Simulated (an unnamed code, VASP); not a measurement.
**BN: VASP beside the unnamed code**

File INCAR:

```
PREC = Accurate ; ENCUT = 520
EDIFF = 1E-6 ; ISMEAR = 0
SIGMA = 0.05 ; LREAL = F
LASPH = T ; NELM = 80
ALGO = Normal ; ISIF = 2
LWAVE = F ; LCHARG = F
GGA = PE ; NBANDS = 36
```

Contents of KPOINTS:

```
Automatic mesh
0
Gamma
  10 10 2
```

File POSCAR:

```
BN
1.0
    1.8123485118     -1.8123485118      0.0000000000
    1.8123485118      0.0000000000     -1.8123485118
    7.0761889666      7.0761889666      7.0761889666
B N
6 6
Direct
    1.0000000000      0.0000000000      0.4054880639
    0.3333333333      0.3333333333      0.2347418689
    0.6666666667      0.6666666667      0.5762342589
    1.0000000000      1.0000000000      0.9177266489
    0.3333333333      0.3333333333      0.7469804539
    0.6666666667      0.6666666667      0.0639956739
    0.6666666667      0.6666666667      0.4481746127
    0.0000000000      0.0000000000      0.2774284177
    0.3333333333      0.3333333333      0.6189208077
    0.6666666667      0.6666666667      0.9604131977
    0.0000000000      0.0000000000      0.7896670027
    0.3333333333      0.3333333333      0.1066822226
```

Input for the unnamed code:

```yaml
crystal:
  lattice:
    - [1.8123485118, -1.8123485118, 0.0]
    - [1.8123485118, 0.0, -1.8123485118]
    - [7.0761889666, 7.0761889666, 7.0761889666]
  atoms:
    - { symbol: B, position: [1.0, 0.0, 0.4054880639] }
    - { symbol: B, position: [0.3333333333, 0.3333333333, 0.2347418689] }
    - { symbol: B, position: [0.6666666667, 0.6666666667, 0.5762342589] }
    - { symbol: B, position: [1.0, 1.0, 0.9177266489] }
    - { symbol: B, position: [0.3333333333, 0.3333333333, 0.7469804539] }
    - { symbol: B, position: [0.6666666667, 0.6666666667, 0.0639956739] }
    - { symbol: "N", position: [0.6666666667, 0.6666666667, 0.4481746127] }
    - { symbol: "N", position: [0.0, 0.0, 0.2774284177] }
    - { symbol: "N", position: [0.3333333333, 0.3333333333, 0.6189208077] }
    - { symbol: "N", position: [0.6666666667, 0.6666666667, 0.9604131977] }
    - { symbol: "N", position: [0.0, 0.0, 0.7896670027] }
    - { symbol: "N", position: [0.3333333333, 0.3333333333, 0.1066822226] }
basis:
  ecutwfc: 420
kpoints:
  mp_grid: { grid: [10, 10, 2] }
hamiltonian:
  xc: pbe
scf:
  occupations: { method: gaussian, width: 0.05 }
output:
  forces: true
  stress: true
  eigenvalues: true
```

Alike in both runs: task single point; functional PBE; k mesh 10 × 10 × 2; occupations gaussian, width 0.05 eV; no spin polarisation.

|  | VASP | unnamed code |
| --- | --- | --- |
| version | VASP 6.6.1 | unnamed code |
| potentials or method | VASP PAW PBE potentials, release 64 (B, N) | scalar-relativistic, plane waves, PAW |
| plane-wave cutoff (eV) | 520 | 420 |
| valence electrons in the cell | 48 | 48 |

```csv
,VASP,unnamed code,unnamed code less VASP
gap on the k mesh at the Fermi level (eV),3.95,3.96,+0.009
least direct gap on the mesh (eV),5.82,5.83,+0.011
pressure (GPa),16.6,16.3,-0.29
"traceless stress, the component that is largest in VASP (GPa)",14.02,13.97,-0.046
rms of the force components (eV/Å),2.975,2.968,-0.0070
```

Atom by atom the forces differ by 0.008 eV/Å (rms over components).

How long it took:

- unnamed code: 1.9 s of wall time on 2 threads of an Intel Xeon Platinum 8488C (Sapphire Rapids), started by `dft run input.yaml --threads 2 --pin off --max-ram 5120MiB --backend cpu --events-out ev --progress --plain --runs-dir out`.

Each run was timed once on a host shared with other jobs, which can slow it. A run may also have computed things that aren't shown. The unnamed code was a development build. These times show the scale of the cost.
